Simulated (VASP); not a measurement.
# KBr (Pm-3m) in VASP: single point with PBEsol+D4

Aim: the single point of KBr with PBEsol+D4.

Everything below comes from runs of VASP 6.6.1. Logs are shortened: lines on timing, memory, paths and dates and some standing lists are left out, and cuts for length are marked.

## (1) The cell of the first run

The structure is cubic, space group Pm-3m (No. 221). The conventional cell has a = 3.754 Å, b = 3.754 Å, c = 3.754 Å, α = 90.00°, β = 90.00°, γ = 90.00°. Within 4.3 Å of Br (site symmetry m-3m) lie 8 K at 3.25 Å and 6 Br at 3.75 Å. Within 4.3 Å of K (site symmetry m-3m) lie 8 Br at 3.25 Å and 6 K at 3.75 Å.

## (2) Single point, PBEsol+D4, non-collinear spin, zero start, spin-orbit coupling (26.44 Å³/atom)

Contents of INCAR:

```
PREC = Accurate ; ENCUT = 500
EDIFF = 1E-6 ; ISMEAR = 0
SIGMA = 0.05 ; LREAL = F
LASPH = T ; NELM = 200
ALGO = Normal ; ISIF = 2
LWAVE = F ; LCHARG = T
LNONCOLLINEAR = T ; MAGMOM = 0 0 0 0 0 0
LORBIT = 11 ; LSORBIT = T
GGA_COMPAT = F ; LORBMOM = T
GGA = PS ; IVDW = 13
LVHAR = T ; NBANDS = 28
```

Contents of KPOINTS:

```
Automatic mesh
0
Gamma
  5 5 5
```

Contents of POSCAR:

```
KBr
1.0
    3.7536519600      0.0000000000      0.0000000000
    0.0000000000      3.7536519600      0.0000000000
    0.0000000000      0.0000000000      3.7536519600
Br K
1 1
Direct
    0.5000000000      0.5000000000      0.5000000000
    0.0000000000      0.0000000000      0.0000000000
```

Potentials or basis: VASP PAW PBE potentials, release 64 (Br, K_sv).

Run with:

```
$ cat potpaw_PBE.64/Br/POTCAR potpaw_PBE.64/K_sv/POTCAR > POTCAR
$ mpirun -np 1 vasp_ncl > vasp.out
```

OUTCAR:

```text
PREC = Accurate
   ENCUT = 500
   EDIFF = 1E-6
   ISMEAR = 0
   LREAL = F
   LASPH = T
   NELM = 200
   ISIF = 2
   LNONCOLLINEAR = T
   LORBIT = 11
   LSORBIT = T
   GGA = PS
   IVDW = 13

 ion  position               nearest neighbor table
   1  0.500  0.500  0.500-   2 3.25   2 3.25   2 3.25   2 3.25   2 3.25   2 3.25   2 3.25   2 3.25

   2  0.000  0.000  0.000-   1 3.25   1 3.25   1 3.25   1 3.25   1 3.25   1 3.25   1 3.25   1 3.25

  LATTYP: Found a simple cubic cell.
 ALAT       =     3.7536519600

  Lattice vectors:

 A1 = (   3.7536519600,   0.0000000000,   0.0000000000)
 A2 = (   0.0000000000,   3.7536519600,   0.0000000000)
 A3 = (   0.0000000000,   0.0000000000,   3.7536519600)

Analysis of symmetry for initial positions (statically):
=====================================================================
 Subroutine PRICEL returns:
 Original cell was already a primitive cell.

 Routine SETGRP: Setting up the symmetry group for a
 simple cubic supercell.

 Subroutine GETGRP returns: Found 48 space group operations
 (whereof 48 operations were pure point group operations)
 out of a pool of 48 trial point group operations.

The static configuration has the point symmetry O_h .

Analysis of symmetry for dynamics (positions and initial velocities):
=====================================================================
 Subroutine PRICEL returns:
 Original cell was already a primitive cell.

 Routine SETGRP: Setting up the symmetry group for a
 simple cubic supercell.

 Subroutine GETGRP returns: Found 48 space group operations
 (whereof 48 operations were pure point group operations)
 out of a pool of 48 trial point group operations.

The dynamic configuration has the point symmetry O_h .

Analysis of structural, dynamic, and magnetic symmetry:
=====================================================================
 Subroutine PRICEL returns:
 Original cell was already a primitive cell.

 Routine SETGRP: Setting up the symmetry group for a
 simple cubic supercell.

 Subroutine GETGRP returns: Found 48 space group operations
 (whereof 48 operations were pure point group operations)
 out of a pool of 48 trial point group operations.

The overall configuration has the point symmetry O_h .

 Subroutine INISYM returns: Found 48 space group operations
 (whereof 48 operations are pure point group operations),
 and found     1 'primitive' translations

----------------------------------------------------------------------------------------

                                     Primitive cell

  volume of cell :      52.8886

  direct lattice vectors                    reciprocal lattice vectors
     3.753651960  0.000000000  0.000000000     0.266407224  0.000000000  0.000000000
     0.000000000  3.753651960  0.000000000     0.000000000  0.266407224  0.000000000
     0.000000000  0.000000000  3.753651960     0.000000000  0.000000000  0.266407224

  length of vectors
     3.753651960  3.753651960  3.753651960     0.266407224  0.266407224  0.266407224

  position of ions in fractional coordinates (direct lattice)
     0.500000000  0.500000000  0.500000000
     0.000000000  0.000000000  0.000000000

  ion indices of the primitive-cell ions
   primitive index   ion index
                 1           1
                 2           2

----------------------------------------------------------------------------------------

 KPOINTS: Automatic mesh

Automatic generation of k-mesh.
 Grid dimensions read from file:
 generate k-points for:    5    5    5

 Generating k-lattice:

  Cartesian coordinates                     Fractional coordinates (reciprocal lattice)
     0.053281445  0.000000000  0.000000000     0.200000000  0.000000000  0.000000000
     0.000000000  0.053281445  0.000000000     0.000000000  0.200000000  0.000000000
     0.000000000  0.000000000  0.053281445     0.000000000  0.000000000  0.200000000

  Length of vectors
     0.053281445  0.053281445  0.053281445
[... 82 lines left out ...]

 Free energy of the ion-electron system (eV)
  ---------------------------------------------------
  ext. energy  EPLUGINS =         0.00000000
  ---------------------------------------------------
  free energy    TOTEN  =        -6.30731881 eV

  energy without entropy =       -6.30731881  energy(sigma->0) =       -6.30731881

 E-fermi :   0.6471     XC(G=0):  -9.0040

 val. band max:        0.3572972202   @ k =   0.4000   0.4000   0.0000
 cond. band min:       4.9018164379   @ k =   0.0000   0.0000   0.0000
 fundamental gap:      4.5445192176
 Fermi energy:         0.6470968295

 k-point     1 :       0.0000    0.0000    0.0000
  band No.  band energies     occupation
      1     -27.8509      1.00000
      2     -27.8509      1.00000
      3     -12.9307      1.00000
      4     -12.9307      1.00000
      5     -11.4934      1.00000
      6     -11.4934      1.00000
[... 299 lines left out ...]
     27      10.7324      0.00000
     28      10.7324      0.00000

------------------------ aborting loop because EDIFF is reached ----------------------------------------

  DFT-D4 for vdW energy calculation

  Edisp (eV):   -0.20217

  FORCE on cell =-STRESS in cart. coord.  units (eV):
  Direction    XX          YY          ZZ          XY          YZ          ZX
  --------------------------------------------------------------------------------------
  -------------------------------------------------------------------------------------
  Total       1.04932     1.04932     1.04932     0.00000     0.00000     0.00000
  in kB      31.78761    31.78761    31.78761     0.00000     0.00000     0.00000
  external pressure =       31.79 kB  Pullay stress =        0.00 kB

 VOLUME and BASIS-vectors are now :
 -----------------------------------------------------------------------------
  energy-cutoff  :      500.00
  volume of cell :       52.89
      direct lattice vectors                 reciprocal lattice vectors
     3.753651960  0.000000000  0.000000000     0.266407224  0.000000000  0.000000000
     0.000000000  3.753651960  0.000000000     0.000000000  0.266407224  0.000000000
     0.000000000  0.000000000  3.753651960     0.000000000  0.000000000  0.266407224

 POSITION                                       TOTAL-FORCE (eV/Angst)
 -----------------------------------------------------------------------------------
      1.87683      1.87683      1.87683         0.000000      0.000000      0.000000
      0.00000      0.00000      0.00000         0.000000      0.000000      0.000000
 -----------------------------------------------------------------------------------
    total drift:                               -0.000000      0.000000      0.000000

  FREE ENERGIE OF THE ION-ELECTRON SYSTEM (eV)
  ---------------------------------------------------
  free  energy   TOTEN  =        -6.5094887199 eV

  energy  without entropy=       -6.5094887199  energy(sigma->0) =       -6.50948872

 orbital moment (x)

 # of ion     p       d       tot
 ----------------------------------------
  1         0.000   0.000   0.000
  2        -0.000  -0.000  -0.000
 ----------------------------------------
           -0.000  -0.000  -0.000

 orbital moment (y)

 # of ion     p       d       tot
 ----------------------------------------
  1         0.000  -0.000  -0.000
  2         0.000  -0.000  -0.000
 ----------------------------------------
            0.000  -0.000  -0.000

 orbital moment (z)

 # of ion     p       d       tot
 ----------------------------------------
  1         0.000   0.000   0.000
  2         0.000  -0.000  -0.000
 ----------------------------------------
            0.000  -0.000  -0.000

 Spin-Orbit-Coupling matrix elements

 Ion:    1  E_soc:     -0.0508465
 l=   1
     0.0000000    -0.0084730    -0.0084730
    -0.0084730     0.0000000    -0.0084730
    -0.0084730    -0.0084730     0.0000000
 l=   2
     0.0000000     0.0000001     0.0000000     0.0000001    -0.0000015
     0.0000001     0.0000000    -0.0000011     0.0000001    -0.0000004
     0.0000000    -0.0000011     0.0000000    -0.0000011     0.0000000
     0.0000001     0.0000001    -0.0000011     0.0000000    -0.0000004
    -0.0000015    -0.0000004     0.0000000    -0.0000004     0.0000000
 l=   3
     0.0000000     0.0000000     0.0000000     0.0000000     0.0000000     0.0000000     0.0000000
     0.0000000     0.0000000     0.0000000     0.0000000     0.0000000     0.0000000     0.0000000
     0.0000000     0.0000000     0.0000000     0.0000000     0.0000000     0.0000000     0.0000000
     0.0000000     0.0000000     0.0000000     0.0000000     0.0000000     0.0000000     0.0000000
     0.0000000     0.0000000     0.0000000     0.0000000     0.0000000     0.0000000     0.0000000
     0.0000000     0.0000000     0.0000000     0.0000000     0.0000000     0.0000000     0.0000000
     0.0000000     0.0000000     0.0000000     0.0000000     0.0000000     0.0000000     0.0000000

 Ion:    2  E_soc:     -0.0081536
 l=   1
     0.0000000    -0.0013576    -0.0013576
    -0.0013576     0.0000000    -0.0013576
    -0.0013576    -0.0013576     0.0000000
 l=   2
     0.0000000    -0.0000003     0.0000000    -0.0000003    -0.0000010
    -0.0000003     0.0000000    -0.0000008    -0.0000003    -0.0000003
     0.0000000    -0.0000008     0.0000000    -0.0000008     0.0000000
    -0.0000003    -0.0000003    -0.0000008     0.0000000    -0.0000003
    -0.0000010    -0.0000003     0.0000000    -0.0000003     0.0000000
 l=   3
     0.0000000     0.0000000     0.0000000     0.0000000     0.0000000     0.0000000     0.0000000
     0.0000000     0.0000000     0.0000000     0.0000000     0.0000000     0.0000000     0.0000000
     0.0000000     0.0000000     0.0000000     0.0000000     0.0000000     0.0000000     0.0000000
     0.0000000     0.0000000     0.0000000     0.0000000     0.0000000     0.0000000     0.0000000
     0.0000000     0.0000000     0.0000000     0.0000000     0.0000000     0.0000000     0.0000000
     0.0000000     0.0000000     0.0000000     0.0000000     0.0000000     0.0000000     0.0000000
     0.0000000     0.0000000     0.0000000     0.0000000     0.0000000     0.0000000     0.0000000

 total charge

# of ion       s       p       d       tot
------------------------------------------
    1        1.595   3.305   0.004   4.905
    2        1.960   5.570   0.038   7.568
--------------------------------------------------
tot          3.555   8.875   0.042  12.472

 magnetization (x)

# of ion       s       p       d       tot
------------------------------------------
    1        0.000   0.000   0.000   0.000
    2        0.000   0.000   0.000   0.000
--------------------------------------------------
tot          0.000   0.000   0.000   0.000

 magnetization (y)

# of ion       s       p       d       tot
------------------------------------------
    1        0.000   0.000   0.000   0.000
    2        0.000   0.000   0.000   0.000
--------------------------------------------------
tot          0.000   0.000   0.000   0.000

 magnetization (z)

# of ion       s       p       d       tot
------------------------------------------
    1        0.000   0.000   0.000   0.000
    2        0.000   0.000   0.000   0.000
--------------------------------------------------
tot          0.000   0.000   0.000   0.000
```

It took 29 s on 1 thread of Intel Xeon Platinum 8259CL at 2.50GHz (Skylake/Cascade Lake), shared host; peak memory 0.24 GiB.

Results:

```yaml
Free_energy: -6.5095 eV
Pressure: 3.2 GPa
Net_moment: 0.00 μB per cell
Valence_electrons_inside_the_program's_atomic_spheres: Br 4.91; K 7.57
Dispersion_energy_per_atom: -0.101 eV
```

Moments on the atoms (μB; x, y, z):
```
Br  0.00 0.00 0.00
K   0.00 0.00 0.00
```

Caveat: the cell stands under pressure; the PAW data sets were made with another functional, which shifts forces and pressure a little.
